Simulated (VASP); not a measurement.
# Nd2Sb2Rh: single point with PBE

Crystal: Nd2Sb2Rh.

```
Nd Sb Rh
1.0
     4.57737    0.00000    0.00000
     0.00000    4.57737    0.00000
     0.00000    0.00000    6.95499
Nd Sb Rh
2 2 1
Direct
  0.50000 0.00000 0.50000
  0.00000 0.50000 0.50000
  0.50000 0.50000 0.80909
  0.50000 0.50000 0.19091
  0.00000 0.00000 0.00000
```

The cell was generated, and may not be a known phase.

```
Program                : VASP 6.6.1
Task                   : single point
Functional             : PBE
Potentials or basis    : VASP PAW PBE potentials, release 64 (Nd, Sb, Rh_pv)
Cutoff                 : 690 eV
k mesh                 : 4 × 4 × 4
Occupations            : gaussian, width 0.1 eV
Spin                   : no spin polarisation
Dipole correction      : no
Second try             : not_converged
Further INCAR settings : ALGO = All; EDIFF = 1e-06; NBANDS = 34
```

```yaml
Pressure: -4.7 GPa
Largest_force: 0.624 eV/Å
Band_gap_on_the_k_mesh: zero (an odd number of electrons rules out a gap without spin polarisation)
```

Forces in eV/Å, atoms in the order of the input:
```
Nd   0.000  0.000  0.000
Nd   0.000  0.000  0.000
Sb   0.000  0.000 -0.624
Sb   0.000  0.000  0.624
Rh   0.000  0.000  0.000
```

Stress tensor (GPa, compression positive):
```
-6.72  0.00  0.00
 0.00 -6.72  0.00
 0.00  0.00 -0.64
```

Levels at points of the mesh, in eV from the Fermi level:
```
           k point  band 24  band 25  band 26  band 27  band 28  band 29  band 30  band 31
(0.00, 0.00, 0.00)    -0.15    -0.15    -0.12    -0.11    -0.06     0.08     0.08     0.19
(0.50, 0.00, 0.00)    -0.03     0.00     0.02     0.05     0.05     0.07     0.12     0.15
(0.50, 0.50, 0.00)    -0.11    -0.10    -0.07    -0.07     0.12     0.12     0.19     0.19
(0.00, 0.00, 0.50)    -0.50    -0.10    -0.03     0.00     0.00     0.09     0.09     0.22
(0.50, 0.00, 0.50)    -0.19    -0.18    -0.03     0.02     0.06     0.11     0.13     0.14
(0.50, 0.50, 0.50)    -0.23    -0.23    -0.23    -0.04    -0.04     0.02     0.13     0.25
```

Run time: 23 min on 4 MPI ranks on Intel(R) Xeon(R) Platinum 8259CL CPU @ 2.50GHz (Skylake/Cascade Lake), on a shared host, peak memory 0.53 GiB a rank.

Caveat: the stress differs along the axes, from -7 to -1 GPa; spin-orbit coupling is left out, which moves the levels of the heavy elements; semilocal functionals describe open f shells poorly, which spoils levels, moments and volumes. Spin polarisation is off, so any magnetic state and its effect on volume and gap are missing.
